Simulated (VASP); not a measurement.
Crystal: Zr2N.

```
Zr N
1.0
     5.41300    0.00000    0.00000
     0.00000    5.41300    0.00000
     0.00000    0.00000    3.30779
Zr N
4 2
Direct
  0.29613 0.29613 0.00000
  0.70387 0.70387 0.00000
  0.79613 0.20387 0.50000
  0.20387 0.79613 0.50000
  0.00000 0.00000 0.00000
  0.50000 0.50000 0.50000
```

| Item | Value |
| --- | --- |
| Program | VASP 6.6.1 |
| Task | relaxation of cell and atoms |
| Functional | PBEsol |
| Potentials or basis | VASP PAW PBE potentials, release 64 (Zr_sv, N) |
| Cutoff | 600 eV |
| k mesh | 8 × 8 × 10 |
| Occupations | gaussian, width 0.1 eV |
| Spin | no spin polarisation |

At the start: pressure -4.7 GPa; volume 16.15 Å³/atom.

Where does the relaxation end?

Over 5 steps the energy falls by 6.3 meV/atom and the volume is 15.74 Å³/atom (-2.6 %); space group P4_2/mnm (No. 136, to 0.1 Å) before and after.

Step by step:
```tsv
step	energy change (eV)	largest force (eV/Å)	pressure (GPa)	volume (Å³)
1	0.0000	0.0586	-4.70	96.92
2	0.0741	0.1468	9.12	90.42
3	-0.0375	0.0061	-0.05	94.48
4	-0.0375	0.0074	0.04	94.43
5	-0.0375	0.0010	0.03	94.44
```

Final structure:
```cif
data_structure
_symmetry_space_group_name_H-M 'P 1'
_symmetry_Int_Tables_number 1
_cell_length_a 5.3714
_cell_length_b 5.3714
_cell_length_c 3.2732
_cell_angle_alpha 90.000
_cell_angle_beta 90.000
_cell_angle_gamma 90.000
_cell_volume 94.44
loop_
_atom_site_label
_atom_site_type_symbol
_atom_site_fract_x
_atom_site_fract_y
_atom_site_fract_z
_atom_site_occupancy
Zr1 Zr 0.29622 0.29622 0.00000 1
Zr2 Zr 0.70378 0.70378 0.00000 1
Zr3 Zr 0.79622 0.20378 0.50000 1
Zr4 Zr 0.20378 0.79622 0.50000 1
N1 N 0.00000 0.00000 0.00000 1
N2 N 0.50000 0.50000 0.50000 1
```

Caveat: the PAW data sets were made with another functional, which shifts forces and pressure a little.

The PBEsol cell relaxation behind this (6 atoms in its input) took 16 min of wall time on one MPI rank of Intel Xeon Platinum 8488C (Sapphire Rapids). Launch command: `mpirun -np 1 vasp_std > vasp.out`. The host was shared, so the time is rough.
